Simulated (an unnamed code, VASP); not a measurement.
# One calculation of Mo16H3S32N, two programs

```
CELL_PARAMETERS angstrom
12.64000 0.00000 0.00000
-6.32000 10.94656 0.00000
0.00000 0.00000 18.63000
ATOMIC_POSITIONS crystal
Mo 0.98975 0.99633 0.21870
Mo 0.98979 0.24640 0.21863
Mo 0.98978 0.49639 0.21888
Mo 0.98977 0.74639 0.21895
Mo 0.23977 0.99642 0.21891
Mo 0.23966 0.24634 0.21840
Mo 0.23978 0.49639 0.21886
Mo 0.23981 0.74642 0.21896
Mo 0.48981 0.99641 0.21893
Mo 0.48993 0.24659 0.21909
Mo 0.48987 0.49632 0.21913
Mo 0.48979 0.74639 0.21895
Mo 0.73977 0.99634 0.21872
Mo 0.73982 0.24638 0.21847
Mo 0.73960 0.49626 0.21917
Mo 0.73973 0.74626 0.21868
S 0.15645 0.07996 0.30263
S 0.15641 0.07944 0.13473
S 0.15643 0.32954 0.30259
S 0.15647 0.32998 0.13469
S 0.15643 0.57965 0.30282
S 0.15651 0.57985 0.13500
S 0.15645 0.82978 0.30286
S 0.15646 0.82970 0.13504
S 0.40648 0.07981 0.30293
S 0.40657 0.07993 0.13510
S 0.40563 0.32934 0.30260
S 0.40680 0.32992 0.13491
S 0.40639 0.57967 0.30293
S 0.40661 0.57968 0.13509
S 0.40651 0.82977 0.30287
S 0.40644 0.82971 0.13505
S 0.65668 0.07993 0.30265
S 0.65622 0.07947 0.13479
S 0.65681 0.32939 0.30275
S 0.65632 0.32992 0.13492
S 0.65658 0.57999 0.30296
S 0.65630 0.57941 0.13502
S 0.65660 0.82973 0.30273
S 0.65626 0.82957 0.13487
S 0.90649 0.07977 0.30256
S 0.90641 0.07964 0.13477
S 0.90631 0.32954 0.30261
S 0.90664 0.32996 0.13473
S 0.90646 0.57968 0.30295
S 0.90621 0.57965 0.13511
S 0.90631 0.82974 0.30274
S 0.90648 0.82956 0.13486
N 0.55862 0.39209 0.45073
H 0.50817 0.42861 0.47001
H 0.50638 0.29960 0.45671
H 0.63206 0.42045 0.48408
```

Alike in both runs: task single point; functional PBE; dispersion D3(BJ); k mesh 1 × 1 × 1; occupations gaussian, width 0.03 eV; no spin polarisation.

|  | VASP | unnamed code |
| --- | --- | --- |
| version | VASP 6.6.1 | unnamed code |
| potentials or method | VASP PAW PBE potentials, release 64 (Mo_sv, S, N, H) | scalar-relativistic, plane waves, PAW |
| plane-wave cutoff (eV) | 520 | 550 |
| valence electrons in the cell | 424 | 424 |

The unnamed code gave:

| Quantity | Value |
| --- | --- |
| rms of the force components (eV/Å) | 0.003 |

Problem. Estimate VASP's values.

Solution. rms of the force components (eV/Å): 0.008.

Cost of the runs:

|  | VASP | unnamed code |
| --- | --- | --- |
| wall time | not given | 7.7 s |
| run on | 1 core | 8 threads |
| processor | Intel Xeon 8259CL | Intel Xeon 6975P-C (Granite Rapids) |
| launch command | `mpirun -np 1 vasp_gam > vasp.out` | `dft run input.yaml --threads 8 --pin off --max-ram 15360MiB --backend cpu --events-out ev --progress --plain --runs-dir out` |

Each run was timed once on a shared host, so it is rough. A time includes anything else that the run computed. The unnamed code was a development build.
